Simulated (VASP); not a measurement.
# KRuN (Cm) in VASP: single point with BLYP

Aim: the single point of KRuN with BLYP.

All numbers are computed with VASP 6.6.1; they aren't measurements. Logs are shortened: lines on timing, memory, paths and dates and some standing lists are left out, and cuts for length are marked.

## (1) The cell of the first run

Symmetry: Cm, No. 8, monoclinic system. Conventional cell: a = 5.682 Å, b = 3.291 Å, c = 5.914 Å, α = 90.00°, β = 108.65°, γ = 90.00°. Within 2.6 Å of Ru (site symmetry m) lie 3 N at 1.95 Å. Within 3.9 Å of K (site symmetry m) lie 4 N at 2.97 to 3.31 Å and 6 K at 3.28 to 3.29 Å and 6 Ru at 3.32 to 3.45 Å. Within 2.6 Å of N (site symmetry m) lie 3 Ru at 1.95 Å.

## (2) Single point, BLYP

INCAR reads:

```
PREC     = Accurate       # precision mode
ENCUT    = 600            # plane-wave cutoff, eV
EDIFF    = 1E-6           # SCF threshold, eV
ISMEAR   = -1             # smearing method
SIGMA    = 0.05           # smearing width, eV
LREAL    = False          # projectors in reciprocal space
LASPH    = True           # aspherical terms in the spheres
NELM     = 120            # most SCF steps
ALGO     = Normal         # electronic algorithm
ISIF     = 2              # what is computed and relaxed
LWAVE    = False          # write WAVECAR
LCHARG   = False          # write CHGCAR
GGA      = B5             # functional
ALDAX    = 1.0          
AGGAX    = 1.0          
AGGAC    = 1.0          
ALDAC    = 0.0          
NBANDS   = 21             # bands
GGA_COMPAT= False
```

KPOINTS reads:

```
Automatic mesh
0
Gamma
  5 5 3
```

POSCAR reads:

```
KRuN
1.0
    2.8411024619     -1.6455321026      0.0000000000
    2.8411024619      1.6455321026      0.0000000000
   -1.8915224924      0.0000000000      5.6028914484
Ru K N
1 1 1
Direct
    0.4229420000      0.4229420000      0.5454880000
    0.9277120000      0.9277120000      0.0591830000
    0.7313450000      0.7313450000      0.4683280000
```

Potentials or basis: VASP PAW PBE potentials, release 64 (Ru_pv, K_sv, N).

Launch:

```console
$ cat potpaw_PBE.64/Ru_pv/POTCAR potpaw_PBE.64/K_sv/POTCAR potpaw_PBE.64/N/POTCAR > POTCAR
$ mpirun -np 1 vasp_std > vasp.out
```

OUTCAR:

```text
PREC = Accurate
   ENCUT = 600
   EDIFF = 1E-6
   ISMEAR = -1
   LREAL = False
   LASPH = True
   NELM = 120
   ISIF = 2
   GGA = B5

 ion  position               nearest neighbor table
   1  0.423  0.423  0.545-   3 1.95   3 1.95   3 1.95   2 3.32   2 3.32   2 3.32   2 3.45   2 3.45
                             2 3.45
   2  0.928  0.928  0.059-   1 3.32   1 3.32   1 3.32   1 3.45   1 3.45   1 3.45
   3  0.731  0.731  0.468-   1 1.95   1 1.95   1 1.95

  LATTYP: Found a base centered monoclinic cell.
 ALAT       =     5.6822049238
 B/A-ratio  =     0.5791878768
 C/A-ratio  =     1.0407165858
 COS(beta)  =    -0.3198616269

  Lattice vectors:

 A1 = (   2.8411024619,  -1.6455321026,   0.0000000000)
 A2 = (   2.8411024619,   1.6455321026,   0.0000000000)
 A3 = (  -1.8915224924,   0.0000000000,   5.6028914484)

Analysis of symmetry for initial positions (statically):
=====================================================================
 Subroutine PRICEL returns:
 Original cell was already a primitive cell.

 Routine SETGRP: Setting up the symmetry group for a
 base centered monoclinic supercell.

 Subroutine GETGRP returns: Found  2 space group operations
 (whereof  2 operations were pure point group operations)
 out of a pool of  4 trial point group operations.

The static configuration has the point symmetry C_1h.

Analysis of symmetry for dynamics (positions and initial velocities):
=====================================================================
 Subroutine PRICEL returns:
 Original cell was already a primitive cell.

 Routine SETGRP: Setting up the symmetry group for a
 base centered monoclinic supercell.

 Subroutine GETGRP returns: Found  2 space group operations
 (whereof  2 operations were pure point group operations)
 out of a pool of  4 trial point group operations.

The dynamic configuration has the point symmetry C_1h.

 Subroutine INISYM returns: Found  2 space group operations
 (whereof  2 operations are pure point group operations),
 and found     1 'primitive' translations

----------------------------------------------------------------------------------------

                                     Primitive cell

  volume of cell :      52.3884

  direct lattice vectors                    reciprocal lattice vectors
     2.841102462 -1.645532103  0.000000000     0.175988021 -0.303853081  0.059413127
     2.841102462  1.645532103  0.000000000     0.175988021  0.303853081  0.059413127
    -1.891522492  0.000000000  5.602891448     0.000000000  0.000000000  0.178479274

  length of vectors
     3.283236071  3.283236071  5.913564908     0.356129749  0.356129749  0.178479274

  position of ions in fractional coordinates (direct lattice)
     0.422942000  0.422942000  0.545488000
     0.927712000  0.927712000  0.059183000
     0.731345000  0.731345000  0.468328000

  ion indices of the primitive-cell ions
   primitive index   ion index
                 1           1
                 2           2
                 3           3

----------------------------------------------------------------------------------------

 KPOINTS: Automatic mesh

Automatic generation of k-mesh.
 Grid dimensions read from file:
 generate k-points for:    5    5    3

 Generating k-lattice:

  Cartesian coordinates                     Fractional coordinates (reciprocal lattice)
     0.035197604 -0.060770616  0.011882625     0.200000000  0.000000000  0.000000000
     0.035197604  0.060770616  0.011882625     0.000000000  0.200000000  0.000000000
     0.000000000  0.000000000  0.059493091     0.000000000  0.000000000  0.333333333

  Length of vectors
     0.071225950  0.071225950  0.059493091

  Shift w.r.t. Gamma in fractional coordinates (k-lattice)
     0.000000000  0.000000000  0.000000000

 Subroutine IBZKPT returns following result:
 ===========================================

 Found     24 irreducible k-points:

 Following reciprocal coordinates:
            Coordinates               Weight
  0.000000  0.000000  0.000000      1.000000
  0.200000  0.000000 -0.000000      4.000000
  0.400000  0.000000  0.000000      4.000000
  0.200000  0.200000 -0.000000      2.000000
  0.400000  0.200000  0.000000      4.000000
 -0.400000  0.200000  0.000000      4.000000
[... 16 lines left out ...]
 -0.200000 -0.400000  0.333333      4.000000
 -0.200000 -0.200000  0.333333      2.000000
   k-points           NKPTS =     24   k-points in BZ     NKDIM =     24   number of bands    NBANDS=     21
   number of dos      NEDOS =    301   number of ions     NIONS =      3
   total plane-waves  NPLWV =  37632
   dimension x,y,z NGX =    28 NGY =   28 NGZ =   48
   dimension x,y,z NGXF=    56 NGYF=   56 NGZF=   96
   ions per type =               1   1   1
   NGX,Y,Z   is equivalent  to a cutoff of  14.18, 14.18, 13.49 a.u.
   NGXF,Y,Z  is equivalent  to a cutoff of  28.36, 28.36, 26.99 a.u.
 SYSTEM =  unknown system
   PREC   = accura    normal or accurate (medium, high low for compatibility)
   ISTART =      0    job   : 0-new  1-cont  2-samecut
   ICHARG =      2    charge: 1-file 2-atom 10-const
   ISPIN  =      1    spin polarized calculation?
   LNONCOLLINEAR =      F non collinear calculations
   LSORBIT =      F    spin-orbit coupling
   LASPH  =      T    aspherical Exc in radial PAW
   ENCUT  =  600.0 eV  44.10 Ry    6.64 a.u.   6.56  6.56 11.81*2*pi/ulx,y,z
   NELM   =    120;   NELMIN=  2; NELMDL= -5     # of ELM steps
   EDIFF  = 0.1E-05   stopping-criterion for ELM
   LREAL  =      F    real-space projection
   EDIFFG = 0.1E-04   stopping-criterion for IOM
   NSW    =      0    number of steps for IOM
   IBRION =     -1    ionic relax: 0-MD 1-quasi-New 2-CG
   NFREE  =      0    steps in history (QN), initial steepest desc. (CG)
   ISIF   =      2    stress and relaxation
   ISYM   =      2    0-nonsym 1-usesym 2-fastsym
   POTIM  = 0.5000    time-step for ionic-motion
   TEBEG  =    0.0;   TEEND  =   0.0 temperature during run
   PSTRESS=    0.0 pullay stress
   NELECT =      28.0000    total number of electrons
   NUPDOWN=      -1.0000    fix difference up-down
   EMIN   =  10.00;   EMAX   =-10.00  energy-range for DOS
   EFERMI =   0.00;   METHOD = LEGACY
   ISMEAR =    -1;   SIGMA  =   0.05  broadening in eV -4-tet -1-fermi 0-gaus
   EFERMI_NEDOS =   21; number of points for ismear=-14 and -15
   IALGO  =     38    algorithm
   IMIX   =      4    mixing-type and parameters
     AMIX     =   0.40;   BMIX     =  1.00
     AMIX_MAG =   1.60;   BMIX_MAG =  1.00
  volume/ion in A,a.u.               =      17.46       117.84
  Fermi-wavevector in a.u.,A,eV,Ry     =   1.328564  2.510621 24.015389  1.765081
  Thomas-Fermi vector in A             =   2.457792
   LORBIT       =      0    0 simple, 1 ext, 2 COOP (PROOUT), +10 PAW based schemes
   GGA     = B5    functional components
   LHFCALC =     F    Hartree Fock is set to
   AEXX    =    0.0000 exact exchange contribution
   IVDW    =     0    specifies the selected vdW correction
   LEPSILON=     F    determine dielectric tensor
   LRPA    =     F    only Hartree local field effects (RPA)
 non-spin polarized calculation
  energy-cutoff  :      600.00
  volume of cell :       52.39
 maximum number of plane-waves:      1767
 NGX is ok and might be reduce to    28
   NGX = 13   NGY = 13   NGZ = 23

 number of electron      28.0000002 magnetization

 Free energy of the ion-electron system (eV)
  ---------------------------------------------------
  ext. energy  EPLUGINS =         0.00000000
  ---------------------------------------------------
  free energy    TOTEN  =       -16.42697158 eV

  energy without entropy =      -16.42676823  energy(sigma->0) =      -16.42686990

 E-fermi :   5.8070     XC(G=0):  -9.8030

 val. band max:        5.4708938062   @ k =   0.4000   0.2000   0.3333
 cond. band min:       6.1798301917   @ k =  -0.4000   0.4000   0.3333
 fundamental gap:      0.7089363854
 Fermi energy:         5.8069536973

 k-point     1 :       0.0000    0.0000    0.0000
  band No.  band energies     occupation
      1     -37.2040      2.00000
      2     -37.1935      2.00000
      3     -36.6522      2.00000
      4     -26.0791      2.00000
      5     -10.1246      2.00000
      6      -9.3385      2.00000
[... 13 lines left out ...]
     20      11.4678      0.00000
     21      11.4969      0.00000

 k-point     2 :       0.2000    0.0000   -0.0000
  band No.  band energies     occupation
      1     -37.2515      2.00000
      2     -37.2077      2.00000
      3     -36.6468      2.00000
      4     -26.0106      2.00000
      5      -9.9307      2.00000
      6      -9.5349      2.00000
[... 13 lines left out ...]
     20      11.2821      0.00000
     21      12.4266      0.00000

 k-point     3 :       0.4000    0.0000    0.0000
  band No.  band energies     occupation
      1     -37.3306      2.00000
      2     -37.2272      2.00000
      3     -36.6381      2.00000
      4     -25.8966      2.00000
      5     -10.2807      2.00000
      6      -9.4011      2.00000
[... 13 lines left out ...]
     20      12.0009      0.00000
     21      13.1102      0.00000

 k-point     4 :       0.2000    0.2000   -0.0000
  band No.  band energies     occupation
      1     -37.2436      2.00000
      2     -37.2162      2.00000
      3     -36.6468      2.00000
      4     -26.0097      2.00000
      5      -9.9624      2.00000
      6      -9.5379      2.00000
[... 13 lines left out ...]
     20      11.4068      0.00000
     21      12.4120      0.00000

 k-point     5 :       0.4000    0.2000    0.0000
  band No.  band energies     occupation
      1     -37.2994      2.00000
      2     -37.2405      2.00000
      3     -36.6397      2.00000
      4     -25.9178      2.00000
      5     -10.0684      2.00000
      6      -9.5619      2.00000
[... 13 lines left out ...]
     20      11.6736      0.00000
     21      12.6301      0.00000
[... 382 lines left out ...]
     20      11.6412      0.00000
     21      12.6588      0.00000

 k-point    22 :      -0.4000   -0.4000    0.3333
  band No.  band energies     occupation
      1     -37.3235      2.00000
      2     -37.2358      2.00000
      3     -36.6379      2.00000
      4     -25.8946      2.00000
      5     -10.2829      2.00000
      6      -9.3773      2.00000
[... 13 lines left out ...]
     20      12.0070      0.00000
     21      13.1232      0.00000

 k-point    23 :      -0.2000   -0.4000    0.3333
  band No.  band energies     occupation
      1     -37.2994      2.00000
      2     -37.2405      2.00000
      3     -36.6397      2.00000
      4     -25.9179      2.00000
      5     -10.0690      2.00000
      6      -9.5351      2.00000
[... 13 lines left out ...]
     20      11.5384      0.00000
     21      12.7432      0.00000

 k-point    24 :      -0.2000   -0.2000    0.3333
  band No.  band energies     occupation
      1     -37.2436      2.00000
      2     -37.2162      2.00000
      3     -36.6468      2.00000
      4     -26.0094      2.00000
      5     -10.0001      2.00000
      6      -9.5450      2.00000
[... 13 lines left out ...]
     20      11.3162      0.00000
     21      12.3726      0.00000

------------------------ aborting loop because EDIFF is reached ----------------------------------------

  FORCE on cell =-STRESS in cart. coord.  units (eV):
  Direction    XX          YY          ZZ          XY          YZ          ZX
  --------------------------------------------------------------------------------------
  -------------------------------------------------------------------------------------
  Total        1.5756894      1.5641262      0.6869154      0.0000000      0.0000000      0.0002064
  in kB       48.1887573     47.8351235     21.0076933      0.0000000      0.0000000      0.0063116
  external PRESSURE =      39.0105247 kB  Pullay stress =       0.0000000 kB

 VOLUME and BASIS-vectors are now :
 -----------------------------------------------------------------------------
  energy-cutoff  :      600.00
  volume of cell :       52.39
      direct lattice vectors                 reciprocal lattice vectors
     2.841102462 -1.645532103  0.000000000     0.175988021 -0.303853081  0.059413127
     2.841102462  1.645532103  0.000000000     0.175988021  0.303853081  0.059413127
    -1.891522492  0.000000000  5.602891448     0.000000000  0.000000000  0.178479274

 POSITION                                       TOTAL-FORCE (eV/Angst)
 -----------------------------------------------------------------------------------
      1.37144      0.00000      3.05631         0.003988      0.000000      0.160381
      5.15950      0.00000      0.33160         0.000760      0.000000     -0.056542
      3.26980      0.00000      2.62399        -0.004749      0.000000     -0.103839
 -----------------------------------------------------------------------------------
    total drift:                               -0.000003     -0.000000     -0.001506

  FREE ENERGIE OF THE ION-ELECTRON SYSTEM (eV)
  ---------------------------------------------------
  free  energy   TOTEN  =       -16.4269715829 eV

  energy  without entropy=      -16.4267682265  energy(sigma->0) =      -16.42686990
```

Run time: 52 s. Hardware: 1 thread of Intel Xeon (Emerald Rapids), shared host; peak memory 0.2 GiB.

What came out:

```
Free energy            : -16.4270 eV
Pressure               : 3.9 GPa
Largest force          : 0.160 eV/Å
Band gap on the k mesh : 0.71 eV (least direct gap 0.96 eV)
```

Forces on the atoms (eV/Å):
```
Ru   0.004  0.000  0.160
K    0.001  0.000 -0.057
N   -0.005  0.000 -0.104
```

Levels at points of the mesh, in eV from the valence-band top:
| k point | band 11 | band 12 | band 13 | band 14 | band 15 | band 16 | band 17 | band 18 |
| --- | --- | --- | --- | --- | --- | --- | --- | --- |
| (0.00, 0.00, 0.00) | -4.54 | -1.89 | -0.91 | -0.89 | 1.86 | 3.47 | 4.79 | 4.81 |

Caveat: the k points lie up to 0.45 Å⁻¹ apart; the PAW data sets were made with another functional, which shifts forces and pressure a little.
